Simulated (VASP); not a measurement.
**Zn36H3NO36: single point with PBE+D3(BJ)**

System: Zn36H3NO36, a slab with vacuum.

```
Zn O N H
1.0
     9.75000    0.00000    0.00000
     0.00000   10.41400    0.00000
     0.00000    0.00000   22.06736
Zn O N H
36 36 1 3
Direct
  0.16667 0.00000 0.11329
  0.00000 0.25000 0.15580
  0.99980 0.00192 0.24290
  0.16643 0.25259 0.28223
  0.16870 0.99999 0.37436
  0.00072 0.27218 0.39810
  0.16667 0.50000 0.11329
  0.00000 0.75000 0.15580
  0.99992 0.50361 0.24279
  0.16978 0.75430 0.28434
  0.16589 0.50590 0.37236
  0.00117 0.77226 0.39643
  0.50000 0.00000 0.11329
  0.33333 0.25000 0.15580
  0.33332 0.00217 0.24273
  0.50021 0.25260 0.28223
  0.49794 0.99998 0.37435
  0.33332 0.26997 0.39807
  0.50000 0.50000 0.11329
  0.33333 0.75000 0.15580
  0.33332 0.50301 0.24238
  0.49687 0.75429 0.28434
  0.50077 0.50589 0.37236
  0.33332 0.76405 0.41708
  0.83333 0.00000 0.11329
  0.66667 0.25000 0.15580
  0.66686 0.00192 0.24290
  0.83332 0.25444 0.28223
  0.83333 0.00355 0.37467
  0.66590 0.27218 0.39809
  0.83333 0.50000 0.11329
  0.66667 0.75000 0.15580
  0.66673 0.50361 0.24279
  0.83333 0.75331 0.28157
  0.83331 0.50331 0.37521
  0.66549 0.77227 0.39645
  0.16667 0.18850 0.11329
  0.00000 0.43850 0.15580
  0.99961 0.19188 0.24280
  0.16695 0.44286 0.28470
  0.16676 0.19204 0.37021
  0.00167 0.44795 0.41389
  0.16667 0.68850 0.11329
  0.00000 0.93850 0.15580
  0.00193 0.69287 0.24319
  0.16662 0.94441 0.28462
  0.16975 0.69510 0.37094
  0.00007 0.94758 0.41349
  0.50000 0.18850 0.11329
  0.33333 0.43850 0.15580
  0.33332 0.19206 0.24275
  0.49969 0.44286 0.28470
  0.49987 0.19203 0.37021
  0.33332 0.44637 0.41380
  0.50000 0.68850 0.11329
  0.33333 0.93850 0.15580
  0.33332 0.69179 0.24248
  0.50002 0.94441 0.28462
  0.49691 0.69510 0.37094
  0.33333 0.94548 0.41363
  0.83333 0.18850 0.11329
  0.66667 0.43850 0.15580
  0.66704 0.19188 0.24280
  0.83333 0.44436 0.28523
  0.83332 0.19407 0.37033
  0.66497 0.44791 0.41390
  0.83333 0.68850 0.11329
  0.66667 0.93850 0.15580
  0.66473 0.69287 0.24319
  0.83333 0.94349 0.28506
  0.83332 0.69303 0.36980
  0.66657 0.94761 0.41349
  0.33336 0.64935 0.49286
  0.33335 0.55689 0.47355
  0.24891 0.65873 0.51983
  0.41781 0.65872 0.51982
```

| Property | Result |
| --- | --- |
| Program | VASP 6.6.1 |
| Task | single point |
| Functional | PBE |
| Dispersion | D3(BJ) |
| Potentials or basis | VASP PAW PBE potentials, release 64 (Zn, O, N, H) |
| Cutoff | 520 eV |
| k mesh | 1 × 1 × 1 |
| Occupations | gaussian, width 0.03 eV |
| Spin | no spin polarisation |
| Dipole correction | yes |
| Further INCAR settings | LREAL = Auto; ALGO = Normal; EDIFF = 1e-06; NBANDS = 372; NELMDL = -8 |

* Largest force: 1.576 eV/Å
* Band gap on the k mesh: 0.70 eV
* Dispersion energy per atom: -0.165 eV

Forces in eV/Å, atoms in the order of the input:
```
Zn   0.001  1.118  1.090
Zn  -0.002 -0.810 -0.665
Zn  -0.002 -0.003 -0.031
Zn  -0.001  0.001  0.009
Zn  -0.005  0.006 -0.038
Zn   0.003 -0.044  0.027
Zn  -0.003  1.154  1.074
Zn   0.040 -0.803 -0.602
Zn   0.002 -0.009 -0.029
Zn  -0.003 -0.002  0.001
Zn   0.013 -0.005 -0.028
Zn  -0.005 -0.043  0.024
Zn  -0.001  1.117  1.090
Zn   0.000 -0.809 -0.674
Zn   0.001 -0.002 -0.030
Zn   0.000 -0.001  0.011
Zn   0.007  0.006 -0.038
Zn   0.001 -0.039  0.029
Zn   0.002  1.154  1.074
Zn   0.000 -0.795 -0.641
Zn   0.002 -0.007 -0.027
Zn   0.004 -0.002  0.001
Zn  -0.013 -0.005 -0.029
Zn   0.001 -0.051  0.013
Zn   0.000  1.124  1.087
Zn   0.003 -0.810 -0.664
Zn   0.000 -0.001 -0.032
Zn   0.000 -0.003  0.012
Zn  -0.001  0.006 -0.038
Zn  -0.002 -0.049  0.025
Zn   0.000  1.132  1.081
Zn  -0.040 -0.803 -0.601
Zn  -0.003 -0.009 -0.030
Zn   0.001  0.001  0.012
Zn   0.001  0.001 -0.035
Zn   0.005 -0.041  0.024
O   -0.001 -0.507  0.083
O   -0.003  0.200 -0.567
O    0.000 -0.001 -0.006
O    0.000  0.006  0.031
O   -0.004 -0.038 -0.006
O    0.006  0.065  0.098
O   -0.009 -0.539  0.056
O   -0.011  0.198 -0.619
O    0.011  0.004 -0.003
O    0.001  0.011  0.037
O    0.044 -0.010  0.013
O    0.000  0.068  0.094
O    0.001 -0.507  0.083
O    0.001  0.174 -0.626
O   -0.003  0.000 -0.009
O    0.003  0.009  0.035
O    0.006 -0.035 -0.012
O   -0.002  0.079  0.092
O    0.010 -0.540  0.056
O    0.001  0.202 -0.640
O   -0.004  0.002 -0.013
O    0.000  0.009  0.040
O   -0.049 -0.008  0.012
O   -0.005  0.042  0.080
O   -0.001 -0.507  0.079
O    0.003  0.201 -0.571
O    0.004 -0.001 -0.010
O   -0.001  0.013  0.040
O   -0.002 -0.031 -0.008
O   -0.002  0.069  0.097
O   -0.001 -0.529  0.095
O    0.011  0.199 -0.622
O   -0.008  0.004 -0.004
O   -0.001  0.010  0.042
O    0.000 -0.027 -0.006
O    0.003  0.061  0.096
N   -0.006 -0.037  0.057
H    0.000 -0.001 -0.020
H    0.004  0.006 -0.017
H    0.001  0.007 -0.013
```

Levels at points of the mesh, in eV from the valence-band top:
```csv
k point,band 324,band 325,band 326,band 327,band 328,band 329,band 330,band 331,band 332,band 333
"(0.00, 0.00, 0.00)",-0.45,-0.37,-0.23,-0.17,0.00,0.70,1.78,2.26,2.69,2.69
```

It took 100 min on 1 thread of AMD EPYC 7571, on a shared host, peak memory 1.8 GiB.

Caveat: the k points lie up to 0.64 Å⁻¹ apart; semilocal functionals underestimate gaps, and a narrow one can read as zero.
